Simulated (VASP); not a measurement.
A run of VASP 6.6.1 is set up as follows.

Contents of POSCAR:

```
SiSeS
1.0
    3.3346699839      0.0000000000      0.0000000000
   -1.6673349919      2.8879089193      0.0000000000
    0.0000000000      0.0000000000     29.5719780424
Si S Se
1 1 1
Direct
    0.3333333333      0.6666666667      0.3061146310
    0.6666666667      0.3333333333      0.3544136492
    0.6666666667      0.3333333333      0.2524982330
```

File INCAR.step1:

```
SYSTEM = SiSeS
ALGO = Normal
DIPOL = 0.5 0.5 0.304
EDIFF = 1E-4
ENCUT = 520
GGA = PE
IDIPOL = 3
ISMEAR = -1
LASPH = .TRUE.
LCHARG = .FALSE.
LDIPOL = .TRUE.
LREAL = .FALSE.
LWAVE = .TRUE.
NBANDS = 15
NELM = 80
PREC = Accurate
SIGMA = 0.02
```

INCAR.step2

```
SYSTEM = SiSeS
ALGO = Normal
DIPOL = 0.5 0.5 0.304
EDIFF = 1E-6
ENCUT = 520
IDIPOL = 3
ISIF = 2
ISMEAR = -1
ISTART = 1
LASPH = .TRUE.
LCHARG = .FALSE.
LDIPOL = .TRUE.
LMIXTAU = .TRUE.
LREAL = .FALSE.
LWAVE = .FALSE.
METAGGA = R2SCAN
NBANDS = 15
NELM = 80
PREC = Accurate
SIGMA = 0.02
```

File KPOINTS:

```
k-points
0
G
  12 12 1
  0 0 0
```

Potentials or basis: VASP PAW PBE potentials, release 64 (Si, S, Se).

Run with:

```console
$ cat potpaw_PBE.64/Si/POTCAR potpaw_PBE.64/S/POTCAR potpaw_PBE.64/Se/POTCAR > POTCAR
$ cp INCAR.step1 INCAR
$ mpirun -np 1 vasp_std > vasp.out
$ cp INCAR.step2 INCAR
$ mpirun -np 1 vasp_std > vasp.out
```

Task: Estimate the largest force.

Result: 0.026 eV/Å.

Task: What does it give for the band gap on the k mesh?

Result: Zero (bands 8 and 9 overlap by 0.29 eV).

Forces in eV/Å, atoms in the order of the input:
```
Si   0.000  0.000  0.026
S    0.000  0.000 -0.022
Se   0.000  0.000 -0.004
```

Caveat: the PAW data sets were made with another functional, which shifts forces and pressure a little.

The r2SCAN single point behind this (3 atoms in its input) took 4.9 min (wall time) on one MPI rank of Intel Xeon 6975P-C (Granite Rapids). The host was shared, so the time is rough.
